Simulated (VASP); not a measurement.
# NaCl (Fm-3m) in VASP: further runs

NaCl is run at these levels: r2SCAN; tasks: single point, relaxation of cell and atoms.

Program: VASP 6.6.1. These are calculated values, not measurements. Logs are shortened: lines on timing, memory, paths and dates and some standing lists are left out, and cuts for length are marked.

### Step 1. The cell of the first run

Symmetry: Fm-3m, No. 225, cubic system. The conventional cell has a = 5.607 Å, b = 5.607 Å, c = 5.607 Å, α = 90.00°, β = 90.00°, γ = 90.00°. Within 3.7 Å of Na (site symmetry m-3m) lie 6 Cl at 2.80 Å. Within 3.7 Å of Cl (site symmetry m-3m) lie 6 Na at 2.80 Å.

### Step 2. Single point, r2SCAN

POSCAR reads:

```
NaCl
1.0
    0.0000000000      2.8035392669      2.8035392669
    2.8035392669      0.0000000000      2.8035392669
    2.8035392669      2.8035392669      0.0000000000
Na Cl
1 1
Direct
    0.0000000000      0.0000000000      0.0000000000
    0.5000000000      0.5000000000      0.5000000000
```

INCAR.step1 reads:

```
PREC = Accurate ; ENCUT = 550
ISMEAR = 0 ; SIGMA = 0.02
LREAL = False ; LASPH = True
NELM = 120 ; NBANDS = 14
GGA = PE ; ALGO = Normal
EDIFF = 1E-5 ; LWAVE = True
LCHARG = False ; GGA_COMPAT = False
```

INCAR.step2 reads:

```
PREC = Accurate ; ENCUT = 550
EDIFF = 1E-6 ; ISMEAR = 0
SIGMA = 0.02 ; LREAL = False
LASPH = True ; NELM = 120
ALGO = Normal ; ISIF = 2
LWAVE = False ; LCHARG = False
METAGGA = R2SCAN ; LMIXTAU = True
NBANDS = 14 ; ISTART = 1
GGA_COMPAT = False
```

KPOINTS reads:

```
Automatic mesh
0
Gamma
  12 12 12
```

Potentials or basis: VASP PAW PBE potentials, release 64 (Na_pv, Cl).

Command:

```sh
$ cat potpaw_PBE.64/Na_pv/POTCAR potpaw_PBE.64/Cl/POTCAR > POTCAR
$ cp INCAR.step1 INCAR
$ mpirun -np 1 vasp_std > vasp.out
$ cp INCAR.step2 INCAR
$ mpirun -np 1 vasp_std > vasp.out
```

OUTCAR:

```text
PREC = Accurate
   ENCUT = 550
   EDIFF = 1E-6
   ISMEAR = 0
   LREAL = False
   LASPH = True
   NELM = 120
   ISIF = 2
   METAGGA = R2SCAN
   ISTART = 1

 ion  position               nearest neighbor table
   1  0.000  0.000  0.000-
   2  0.500  0.500  0.500-

  LATTYP: Found a face centered cubic cell.
 ALAT       =     5.6070785338

  Lattice vectors:

 A1 = (   0.0000000000,   2.8035392669,   2.8035392669)
 A2 = (   2.8035392669,   0.0000000000,   2.8035392669)
 A3 = (   2.8035392669,   2.8035392669,   0.0000000000)

Analysis of symmetry for initial positions (statically):
=====================================================================
 Subroutine PRICEL returns:
 Original cell was already a primitive cell.

 Routine SETGRP: Setting up the symmetry group for a
 face centered cubic supercell.

 Subroutine GETGRP returns: Found 48 space group operations
 (whereof 48 operations were pure point group operations)
 out of a pool of 48 trial point group operations.

The static configuration has the point symmetry O_h .

Analysis of symmetry for dynamics (positions and initial velocities):
=====================================================================
 Subroutine PRICEL returns:
 Original cell was already a primitive cell.

 Routine SETGRP: Setting up the symmetry group for a
 face centered cubic supercell.

 Subroutine GETGRP returns: Found 48 space group operations
 (whereof 48 operations were pure point group operations)
 out of a pool of 48 trial point group operations.

The dynamic configuration has the point symmetry O_h .

 Subroutine INISYM returns: Found 48 space group operations
 (whereof 48 operations are pure point group operations),
 and found     1 'primitive' translations

----------------------------------------------------------------------------------------

                                     Primitive cell

  volume of cell :      44.0707

  direct lattice vectors                    reciprocal lattice vectors
     0.000000000  2.803539267  2.803539267    -0.178345995  0.178345995  0.178345995
     2.803539267  0.000000000  2.803539267     0.178345995 -0.178345995  0.178345995
     2.803539267  2.803539267  0.000000000     0.178345995  0.178345995 -0.178345995

  length of vectors
     3.964803254  3.964803254  3.964803254     0.308904325  0.308904325  0.308904325
[... 87 lines left out ...]
   ISIF   =      2    stress and relaxation
   ISYM   =      2    0-nonsym 1-usesym 2-fastsym
   POTIM  = 0.5000    time-step for ionic-motion
   TEBEG  =    0.0;   TEEND  =   0.0 temperature during run
   PSTRESS=    0.0 pullay stress
   NELECT =      14.0000    total number of electrons
   NUPDOWN=      -1.0000    fix difference up-down
   EMIN   =  10.00;   EMAX   =-10.00  energy-range for DOS
   EFERMI =   0.00;   METHOD = LEGACY
   ISMEAR =     0;   SIGMA  =   0.02  broadening in eV -4-tet -1-fermi 0-gaus
   EFERMI_NEDOS =   21; number of points for ismear=-14 and -15
   IALGO  =     38    algorithm
   IMIX   =      4    mixing-type and parameters
     AMIX     =   0.40;   BMIX     =  1.00
     AMIX_MAG =   1.60;   BMIX_MAG =  1.00
  volume/ion in A,a.u.               =      22.04       148.70
  Fermi-wavevector in a.u.,A,eV,Ry     =   1.117037  2.110894 16.976962  1.247772
  Thomas-Fermi vector in A             =   2.253656
   LORBIT       =      0    0 simple, 1 ext, 2 COOP (PROOUT), +10 PAW based schemes
   METAGGA = R2SCAN    functional components
   LHFCALC =     F    Hartree Fock is set to
   AEXX    =    0.0000 exact exchange contribution
   IVDW    =     0    specifies the selected vdW correction
   LEPSILON=     F    determine dielectric tensor
   LRPA    =     F    only Hartree local field effects (RPA)
 non-spin polarized calculation
 Gauss-broadening in eV      SIGMA  =   0.02
  energy-cutoff  :      550.00
  volume of cell :       44.07
 maximum number of plane-waves:      1308
   NGX = 15   NGY = 15   NGZ = 15

 number of electron      14.0000003 magnetization

 Free energy of the ion-electron system (eV)
  ---------------------------------------------------
  ext. energy  EPLUGINS =         0.00000000
  ---------------------------------------------------
  free energy    TOTEN  =       -13.79114324 eV

  energy without entropy =      -13.79114324  energy(sigma->0) =      -13.79114324

 E-fermi :  -0.9627     XC(G=0):  -8.7265

 val. band max:       -1.0624125846   @ k =   0.0000   0.0000   0.0000
 cond. band min:       4.9324435774   @ k =   0.0000   0.0000   0.0000
 fundamental gap:      5.9948561620
 Fermi energy:        -0.9626950284

 k-point     1 :       0.0000    0.0000    0.0000
  band No.  band energies     occupation
      1     -22.5494      2.00000
      2     -22.5494      2.00000
      3     -22.5494      2.00000
      4     -14.3250      2.00000
      5      -1.0624      2.00000
      6      -1.0624      2.00000
      7      -1.0624      2.00000
      8       4.9324      0.00000
      9      10.7148      0.00000
     10      10.7148      0.00000
     11      10.7148      0.00000
     12      12.9863      0.00000
     13      12.9863      0.00000
     14      14.6174      0.00000
[... 377 lines left out ...]
      1     -22.5762      2.00000
      2     -22.5558      2.00000
      3     -22.5523      2.00000
      4     -13.9461      2.00000
      5      -2.8575      2.00000
      6      -1.7148      2.00000
      7      -1.4118      2.00000
      8       7.6095      0.00000
      9       9.8531      0.00000
     10      10.2736      0.00000
     11      11.2830      0.00000
     12      14.8852      0.00000
     13      15.0057      0.00000
     14      16.6256      0.00000

 [... further k-points ...]

------------------------ aborting loop because EDIFF is reached ----------------------------------------

  FORCE on cell =-STRESS in cart. coord.  units (eV):
  Direction    XX          YY          ZZ          XY          YZ          ZX
  --------------------------------------------------------------------------------------
  -------------------------------------------------------------------------------------
  Total       -0.0453172     -0.0453172     -0.0453172      0.0000000      0.0000000     -0.0000000
  in kB       -1.6474931     -1.6474931     -1.6474931      0.0000000      0.0000000     -0.0000000
  external PRESSURE =      -1.6474931 kB  Pullay stress =       0.0000000 kB

 VOLUME and BASIS-vectors are now :
 -----------------------------------------------------------------------------
  energy-cutoff  :      550.00
  volume of cell :       44.07
      direct lattice vectors                 reciprocal lattice vectors
     0.000000000  2.803539267  2.803539267    -0.178345995  0.178345995  0.178345995
     2.803539267  0.000000000  2.803539267     0.178345995 -0.178345995  0.178345995
     2.803539267  2.803539267  0.000000000     0.178345995  0.178345995 -0.178345995

 POSITION                                       TOTAL-FORCE (eV/Angst)
 -----------------------------------------------------------------------------------
      0.00000      0.00000      0.00000        -0.000000      0.000000      0.000000
      2.80354      2.80354      2.80354         0.000000     -0.000000     -0.000000
 -----------------------------------------------------------------------------------
    total drift:                               -0.000000      0.000000      0.000000

  FREE ENERGIE OF THE ION-ELECTRON SYSTEM (eV)
  ---------------------------------------------------
  free  energy   TOTEN  =       -13.7911432407 eV

  energy  without entropy=      -13.7911432407  energy(sigma->0) =      -13.79114324
```

OUTCAR.step1:

```text
PREC = Accurate
   ENCUT = 550
   ISMEAR = 0
   LREAL = False
   LASPH = True
[... 629 lines left out ...]
      0.00000      0.00000      0.00000         0.000000      0.000000      0.000000
      2.80354      2.80354      2.80354        -0.000000     -0.000000     -0.000000
 -----------------------------------------------------------------------------------
    total drift:                               -0.000000      0.000000      0.000000

  FREE ENERGIE OF THE ION-ELECTRON SYSTEM (eV)
  ---------------------------------------------------
  free  energy   TOTEN  =        -6.7698775532 eV

  energy  without entropy=       -6.7698775532  energy(sigma->0) =       -6.76987755
```

Wall time 2.4 min (1 thread of Intel Xeon 8481C, shared host); peak memory 0.19 GiB.

What came out:

```
Free energy            : -13.7911 eV
Pressure               : -0.2 GPa
Band gap on the k mesh : 5.99 eV
```

Levels at points of the mesh, in eV from the valence-band top:
```tsv
k point	band 4	band 5	band 6	band 7	band 8	band 9	band 10	band 11
(0.00, 0.00, 0.00)	-13.26	0.00	0.00	0.00	5.99	11.78	11.78	11.78
(0.50, 0.00, 0.00)	-12.90	-1.98	-0.29	-0.29	7.98	11.76	11.81	11.81
(0.50, 0.50, 0.00)	-12.85	-1.73	-0.62	-0.62	8.49	8.60	12.34	16.08
```

Caveat: the PAW data sets were made with another functional, which shifts forces and pressure a little. A k mesh can miss the band edges.

(Part 1 of 2 ends here.)
